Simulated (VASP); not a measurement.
# W3N in VASP: further runs, part 2 of 2

VASP 6.6.1. Earlier steps stand in the parts before.

## 3. Single point, PBEsol, collinear spin, ferromagnetic start

File INCAR:

```
PREC = Accurate
ENCUT = 520
EDIFF = 1E-6
ISMEAR = 0
SIGMA = 0.1
LREAL = F
LASPH = T
NELM = 200
ALGO = Normal
ISIF = 2
LWAVE = F
LCHARG = T
ISPIN = 2
MAGMOM = 0 0 0 3
LORBIT = 11
LMAXMIX = 4
LDIPOL = T
IDIPOL = 3
DIPOL = 0.5 0.5 0.338
GGA = PS
LELF = T
LVHAR = T
LVACPOTAV = T
NBANDS = 36
GGA_COMPAT = F
NELMDL = -8
```

File KPOINTS:

```
regular mesh
0
Gamma
  12 12 1
```

File POSCAR:

```
W3N
1.0
    2.8270069230      0.0000000000      0.0000000000
   -1.4135034615      2.4482598120      0.0000000000
    0.0000000000      0.0000000000     21.6494001869
W N
3 1
Direct
    0.6666666667      0.3333333333      0.1847626246
    0.3333333333      0.6666666667      0.2921453723
    0.0000000000      0.0000000000      0.3995214700
    0.6666666667     -0.6666666667      0.4757360526
```

Potentials or basis: VASP PAW PBE potentials, release 64 (W_sv, N).

On the command line:

```
$ cat potpaw_PBE.64/W_sv/POTCAR potpaw_PBE.64/N/POTCAR > POTCAR
$ mpirun -np 1 vasp_std > vasp.out
```

OUTCAR:

```text
PREC = Accurate
   ENCUT = 520
   EDIFF = 1E-6
   ISMEAR = 0
   LREAL = F
   LASPH = T
   NELM = 200
   ISIF = 2
   ISPIN = 2
   LORBIT = 11
   GGA = PS
   NELMDL = -8

 ion  position               nearest neighbor table
   1  0.667  0.333  0.185-   2 2.84   2 2.84   2 2.84
   2  0.333  0.667  0.292-   3 2.84   3 2.84   3 2.84   1 2.84   1 2.84   1 2.84
   3  0.000  0.000  0.400-   4 2.32   4 2.32   4 2.32   2 2.84   2 2.84   2 2.84
   4  0.667  0.333  0.476-   3 2.32   3 2.32   3 2.32

  LATTYP: Found a hexagonal cell.
 ALAT       =     2.8270069230
 C/A-ratio  =     7.6580640856

  Lattice vectors:

 A1 = (   2.8270069230,   0.0000000000,   0.0000000000)
 A2 = (  -1.4135034615,   2.4482598120,   0.0000000000)
 A3 = (   0.0000000000,   0.0000000000,  21.6494001869)

Analysis of symmetry for initial positions (statically):
=====================================================================
 Subroutine PRICEL returns:
[... 1648 lines left out ...]

  FORCE on cell =-STRESS in cart. coord.  units (eV):
  Direction    XX          YY          ZZ          XY          YZ          ZX
  --------------------------------------------------------------------------------------
  -------------------------------------------------------------------------------------
  Total       -5.3860816     -5.3860816     -9.1721669     -0.0000000      0.0000000      0.0000000
  in kB      -57.5908211    -57.5908211    -98.0736381     -0.0000000      0.0000000      0.0000000
  external PRESSURE =     -71.0850934 kB  Pullay stress =       0.0000000 kB

 VOLUME and BASIS-vectors are now :
 -----------------------------------------------------------------------------
  energy-cutoff  :      520.00
  volume of cell :      149.84
      direct lattice vectors                 reciprocal lattice vectors
     2.827006923  0.000000000  0.000000000     0.353731005  0.204226691  0.000000000
    -1.413503461  2.448259812  0.000000000     0.000000000  0.408453382  0.000000000
     0.000000000  0.000000000 21.649400187     0.000000000  0.000000000  0.046190656

 POSITION                                       TOTAL-FORCE (eV/Angst)
 -----------------------------------------------------------------------------------
      1.41350      0.81609      4.00000        -0.000000      0.000000     -0.213560
     -0.00000      1.63217      6.32477         0.000000     -0.000000      0.340298
      0.00000      0.00000      8.64940         0.000000      0.000000      5.529910
      1.41350      0.81609     10.29940        -0.000000      0.000000     -5.656649
 -----------------------------------------------------------------------------------
    total drift:                               -0.000000      0.000000     -0.000221

  FREE ENERGIE OF THE ION-ELECTRON SYSTEM (eV)
  ---------------------------------------------------
  free  energy   TOTEN  =       -45.2760941193 eV

  energy  without entropy=      -45.2532374567  energy(sigma->0) =      -45.26466579

 vacuum level on the upper side and lower side of the slab         7.470         4.657

 total charge

# of ion       s       p       d       tot
------------------------------------------
    1        2.423   6.217   3.307  11.948
    2        2.412   6.333   3.320  12.065
    3        2.380   6.320   3.274  11.974
    4        1.341   2.033   0.000   3.374
--------------------------------------------------
tot          8.556  20.902   9.902  39.360

 magnetization (x)

# of ion       s       p       d       tot
------------------------------------------
    1        0.000   0.000   0.000   0.000
    2       -0.000  -0.000  -0.000  -0.000
    3        0.000   0.000   0.000   0.000
    4        0.000  -0.000   0.000  -0.000
--------------------------------------------------
tot          0.000  -0.000   0.000  -0.000
```

Run time: 14 min. Hardware: 1 thread of Oxide Virtual Turin-like, shared host; peak memory 0.41 GiB.

Results:

```yaml
Free_energy: -45.2761 eV
Largest_force: 5.657 eV/Å
Net_moment: 0.00 μB per cell
Valence_electrons_inside_the_program's_atomic_spheres: W 11.95, 12.06, 11.97; N 3.37
```

Forces on the atoms (eV/Å):
```
W    0.000  0.000 -0.214
W    0.000  0.000  0.340
W    0.000  0.000  5.530
N    0.000  0.000 -5.657
```

Levels at points of the mesh, in eV from the Fermi level:
Spin up:
| k point | band 22 | band 23 | band 24 | band 25 | band 26 | band 27 |
| --- | --- | --- | --- | --- | --- | --- |
| (0.00, 0.00, 0.00) | -0.55 | -0.26 | -0.09 | -0.09 | 0.19 | 1.68 |
| (0.50, 0.00, 0.00) | -0.46 | 0.06 | 0.37 | 1.61 | 2.61 | 3.66 |
Spin down:
| k point | band 20 | band 21 | band 22 | band 23 | band 24 | band 25 | band 26 | band 27 | band 28 | band 29 |
| --- | --- | --- | --- | --- | --- | --- | --- | --- | --- | --- |
| (0.00, 0.00, 0.00) | -0.99 | -0.55 | -0.55 | -0.26 | -0.09 | -0.09 | 0.19 | 1.68 | 1.68 | 2.44 |
| (0.50, 0.00, 0.00) | -1.23 | -0.96 | -0.46 | 0.06 | 0.37 | 1.61 | 2.61 | 3.66 | 4.75 | 5.23 |

Caveat: the PAW data sets were made with another functional, which shifts forces and pressure a little; spin-orbit coupling is left out, which moves the levels of the heavy elements.

## 4. Single point, PBEsol, collinear spin, ferromagnetic start

File INCAR:

```
PREC = Accurate
ENCUT = 520
EDIFF = 1E-6
ISMEAR = 0
SIGMA = 0.1
LREAL = False
LASPH = True
NELM = 200
ALGO = Normal
ISIF = 2
LWAVE = False
LCHARG = False
ISPIN = 2
MAGMOM = 0 0 0 3
LORBIT = 11
LMAXMIX = 4
LDIPOL = True
IDIPOL = 3
DIPOL = 0.5 0.5 0.348
GGA = PS
NBANDS = 36
GGA_COMPAT = False
NELMDL = -8
```

KPOINTS is that of step 3.

Changes to POSCAR since step 3:

```diff
@@ -11,2 +11,2 @@
     0.0000000000      0.0000000000      0.3995214700
-    0.6666666667     -0.6666666667      0.4757360526
+    0.6666666667     -0.6666666667      0.5145362038
```

On the command line:

```
$ cat potpaw_PBE.64/W_sv/POTCAR potpaw_PBE.64/N/POTCAR > POTCAR
$ mpirun -np 1 vasp_std > vasp.out
```

Wall time 12 min (1 thread of Oxide Virtual Turin-like, shared host); peak memory 0.41 GiB.

The run converged. Its results:

```
Free energy                                           : -41.5498 eV
Largest force                                         : 2.956 eV/Å
Net moment                                            : 0.83 μB per cell
Site moments                                          : W +0.00, -0.01, -0.12; N +0.72 μB
Valence electrons inside the program's atomic spheres : W 11.95, 12.07, 11.89; N 3.21
```

Forces in eV/Å, atoms in the order of the input:
```
W    0.000  0.000 -0.062
W    0.000  0.000 -0.062
W    0.000  0.000  2.956
N    0.000  0.000 -2.832
```

Levels at points of the mesh, in eV from the Fermi level:
Spin up:
```csv
k point,band 22,band 23,band 24,band 25,band 26,band 27
"(0.00, 0.00, 0.00)",-0.31,-0.31,-0.05,-0.05,0.13,0.74
"(0.50, 0.00, 0.00)",-0.28,-0.21,0.09,1.31,1.79,2.53
```
Spin down:
```csv
k point,band 19,band 20,band 21,band 22,band 23,band 24,band 25,band 26,band 27,band 28
"(0.00, 0.00, 0.00)",-1.11,-0.63,-0.63,-0.35,-0.35,-0.05,-0.05,0.20,2.36,2.36
"(0.50, 0.00, 0.00)",-1.81,-1.47,-0.50,-0.19,0.12,1.36,1.47,2.03,2.69,3.34
```

Caveat: the PAW data sets were made with another functional, which shifts forces and pressure a little; spin-orbit coupling is left out, which moves the levels of the heavy elements.

## 5. Overview

| cell | gap on the mesh (eV) | moment (μB) | largest force (eV/Å) |
| --- | --- | --- | --- |
| as given, atomic positions A | none | 2.96 | 0.11 |
| as given, atomic positions B | none | 0.00 | 5.66 |
| as given, atomic positions C | none | 0.83 | 2.96 |

Alike in all rows: task single point; level PBEsol; potentials or basis VASP PAW PBE potentials, release 64 (W_sv, N); spin collinear, ferromagnetic start; k mesh 12 × 12 × 1; cutoff (eV) 520; smearing gaussian 0.1 eV.

Caveats: the PAW data sets were made with another functional, which shifts forces and pressure a little; spin-orbit coupling is left out, which moves the levels of the heavy elements.

Absolute energies hang on the potentials; compare differences alone.
